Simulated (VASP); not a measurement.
The system is Si62Ge (a cell with a defect).

```
Si Ge
1.0
    10.86558    0.00000    0.00000
     0.00000   10.86558    0.00000
     0.00000    0.00000   10.86558
Si Ge
62 1
Direct
  0.00069 0.00010 0.00049
  0.99917 0.99859 0.50219
  0.99917 0.50181 0.99897
  0.00108 0.49956 0.49994
  0.50239 0.99859 0.99897
  0.50015 0.00049 0.49994
  0.50015 0.49956 0.00088
  0.12561 0.12502 0.12541
  0.12714 0.12655 0.62370
  0.12714 0.62331 0.12693
  0.12522 0.62556 0.62595
  0.62391 0.12655 0.12693
  0.62616 0.12462 0.62595
  0.62615 0.62556 0.12501
  0.25186 0.25127 0.00155
  0.25544 0.25484 0.50327
  0.25111 0.75030 0.99976
  0.25353 0.74739 0.50078
  0.75089 0.25052 0.99976
  0.74798 0.25294 0.50078
  0.74992 0.74933 0.99767
  0.73932 0.73873 0.50786
  0.37638 0.37579 0.12822
  0.38702 0.38642 0.61800
  0.37541 0.87460 0.12613
  0.37831 0.87218 0.62511
  0.87519 0.37482 0.12613
  0.87277 0.37772 0.62511
  0.87444 0.87385 0.12434
  0.87087 0.87028 0.62262
  0.25186 0.00116 0.25166
  0.25110 0.99937 0.75069
  0.25544 0.50289 0.25523
  0.25353 0.50039 0.74777
  0.75089 0.99937 0.25090
  0.74992 0.99728 0.74972
  0.74798 0.50039 0.25332
  0.73932 0.50748 0.73912
  0.37638 0.12784 0.37617
  0.37540 0.12575 0.87499
  0.38701 0.61762 0.38680
  0.37831 0.62472 0.87257
  0.87519 0.12575 0.37520
  0.87444 0.12395 0.87424
  0.87277 0.62472 0.37811
  0.87087 0.62223 0.87067
  0.00176 0.25127 0.25166
  0.99996 0.25052 0.75069
  0.99997 0.75030 0.25090
  0.99787 0.74933 0.74972
  0.50348 0.25484 0.25523
  0.50098 0.25294 0.74777
  0.50098 0.74739 0.25332
  0.50807 0.73873 0.73912
  0.12842 0.37579 0.37618
  0.12633 0.37482 0.87499
  0.12633 0.87460 0.37521
  0.12454 0.87385 0.87424
  0.61820 0.38643 0.38682
  0.62531 0.37772 0.87257
  0.62531 0.87218 0.37811
  0.62282 0.87028 0.87067
  0.56318 0.56255 0.56297
```

Base run:

| Quantity | Value |
| --- | --- |
| Program | VASP 6.6.1 |
| Functional | LDA |
| Potentials or basis | VASP PAW LDA potentials, release 64 (Si, Ge_d) |
| Cutoff | 410 eV |
| k mesh | 1 × 1 × 1, shifted |
| Occupations | fermi-dirac, width 0.05 eV |
| Spin | no spin polarisation |

Its results: band gap on the k mesh 0.58 eV; pressure -3.1 GPa; largest force 0.425 eV/Å.

Task: The run is repeated on the same cell with these changes: functional from LDA to PBE; potentials or basis from VASP PAW LDA potentials, release 64 (Si, Ge_d) to VASP PAW PBE potentials, release 64 (Si, Ge_d). What comes out?

Result: Band gap on the k mesh 0.57 eV; pressure 0.2 GPa; largest force 0.407 eV/Å.

A k mesh can miss the band edges.

Wall time of the runs with 63 atoms in the input: PBE single point, 14 min; LDA single point, 14 min. They ran on one MPI rank of Intel Xeon Platinum 8375C (Ice Lake). Launch command: `mpirun -np 1 vasp_std > vasp.out`. Each time covers all that its run computed. The hosts were shared with other jobs.
